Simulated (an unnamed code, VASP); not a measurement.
Cu in VASP and in the unnamed code

INCAR

```
SYSTEM = Cu
PREC     = Accurate       ! precision mode
ENCUT    = 600            ! plane-wave cutoff, eV
EDIFF    = 1E-6           ! SCF threshold, eV
ISMEAR   = 0              ! smearing method
SIGMA    = 0.1            ! smearing width, eV
LREAL    = .FALSE.        ! projectors in reciprocal space
LASPH    = .TRUE.         ! aspherical terms in the spheres
NELM     = 100            ! most SCF steps
ALGO     = Normal         ! electronic algorithm
ISIF     = 3              ! what is computed and relaxed
LWAVE    = .FALSE.        ! write WAVECAR
LCHARG   = .FALSE.        ! write CHGCAR
GGA      = CA             ! functional
IBRION   = 2              ! ionic algorithm
NSW      = 100            ! ionic steps
EDIFFG   = -0.002         ! ionic threshold
```

Contents of KPOINTS:

```
regular mesh
0
G
  28 28 28
  0 0 0
```

POSCAR

```
Cu
1.0
    0.0000000000      1.7598111923      1.7598111923
    1.7598111923      0.0000000000      1.7598111923
    1.7598111923      1.7598111923      0.0000000000
Cu
1
Direct
    0.0000000000      0.0000000000      0.0000000000
```

Input for the unnamed code:

```yaml
crystal:
  lattice:
    - [0.0, 1.7598111923, 1.7598111923]
    - [1.7598111923, 0.0, 1.7598111923]
    - [1.7598111923, 1.7598111923, 0.0]
  atoms:
    - { symbol: Cu, position: [0.0, 0.0, 0.0] }
basis:
  ecutwfc: 420
kpoints:
  mp_grid: { grid: [28, 28, 28] }
hamiltonian:
  xc: lda
  pseudopotentials: { kind: paw, paw: { folder: soft_1 } }
scf:
  occupations: { method: gaussian, width: 0.1 }
output:
  forces: true
  stress: true
  eigenvalues: true
relax:
  adjacent_minimum: "off"
  f_tol: 0.002
  max_steps: 80
  cell: { stress_tol: 0.02 }
```

Alike in both runs: task relaxation of cell and atoms; functional LDA; k mesh 28 × 28 × 28; occupations gaussian, width 0.1 eV; no spin polarisation.

```csv
,VASP,unnamed code
version,VASP 6.6.1,unnamed code
potentials or method,"VASP PAW LDA potentials, release 64 (Cu), cutoff 600 eV","scalar-relativistic, plane waves, PAW"
valence electrons in the cell,11,19
```

The unnamed code gave:

| Item | Value |
| --- | --- |
| gap on the k mesh at the Fermi level, each at its own relaxed structure (eV) | none |
| relaxed volume (Å³/atom) | 10.88 |
| relaxed cell length with the largest relative difference (Å) | 2.487 |

Task: Which values does VASP return?

Result: gap on the k mesh at the Fermi level, each at its own relaxed structure (eV): none; relaxed volume (Å³/atom): 10.94; relaxed cell length with the largest relative difference (Å): 2.492.

LDA's correlation is that of Perdew and Zunger in VASP and of Perdew and Wang (1992) in the unnamed code. A gap of «none» marks a metal or a gap that the smearing closes. VASP's potentials hold 11 valence electrons a cell and the unnamed code's 19, so a difference there can come from the potentials and not from the codes.

Run times:

- unnamed code: 6.5 s of wall time on 4 threads of an AMD EPYC 7R43 (Zen 3), started by `dft run input.yaml --threads 4 --pin off --max-ram 10240MiB --backend cpu --events-out ev --progress --plain --runs-dir out`.

Each run was timed once on a host shared with other jobs, which can slow it. The unnamed code's time covers its whole relaxation, of 4 steps. The unnamed code was a development build. These times show the scale of the cost.
